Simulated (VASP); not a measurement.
Crystal: InO5.

```
CELL_PARAMETERS angstrom
0.00000 3.10195 3.10195
3.10195 0.00000 3.10195
3.10195 3.10195 0.00000
ATOMIC_POSITIONS crystal
In 0.50000 0.50000 0.50000
O 0.75000 0.75000 0.75000
O 0.12502 0.62495 0.12502
O 0.12502 0.12502 0.12502
O 0.62495 0.12502 0.12502
O 0.12502 0.12502 0.62495
```

The cell was generated, and may not be a known phase.

```yaml
Program: VASP 6.6.1
Task: relaxation of cell and atoms
Functional: PBE
Potentials_or_basis: VASP PAW PBE potentials, release 64 (In_d, O)
Cutoff: 600 eV
k_mesh: 6 × 6 × 6
Occupations: gaussian, width 0.1 eV
Spin: collinear spin, ferromagnetic start
Starting_moments: "[0.0, 1.01, 1.01, 1.01, 1.01, 1.01] μB"
```

At the start: pressure -3.1 GPa; volume 9.95 Å³/atom.

Task: How do energy, volume and symmetry change on relaxing?

Result: Over 4 steps the energy falls by 3.0 meV/atom and the volume is 9.68 Å³/atom (-2.7 %); space group F-43m (No. 216, to 0.1 Å) before and after; moment 2.92 μB per cell.

Step by step:
```tsv
step	energy change (eV)	largest force (eV/Å)	pressure (GPa)	volume (Å³)
1	0.0000	0.0987	-3.13	59.69
2	-0.0172	0.0597	0.18	58.03
3	-0.0172	0.0604	0.11	58.07
4	-0.0177	0.0249	0.05	58.09
```

Final structure:
```
CELL_PARAMETERS angstrom
0.00000 3.07387 3.07387
3.07387 0.00000 3.07387
3.07387 3.07387 0.00000
ATOMIC_POSITIONS crystal
In 0.50000 0.50000 0.50000
O 0.75000 0.75000 0.75000
O 0.12430 0.62711 0.12430
O 0.12430 0.12430 0.12430
O 0.62711 0.12430 0.12430
O 0.12430 0.12430 0.62711
```

Cost: the PBE cell relaxation behind this (6 atoms in its input) needed 93 s (wall time) on one MPI rank of Intel Xeon 6975P-C (Granite Rapids). The command was `mpirun -np 1 vasp_std > vasp.out`. The host was shared with other jobs.
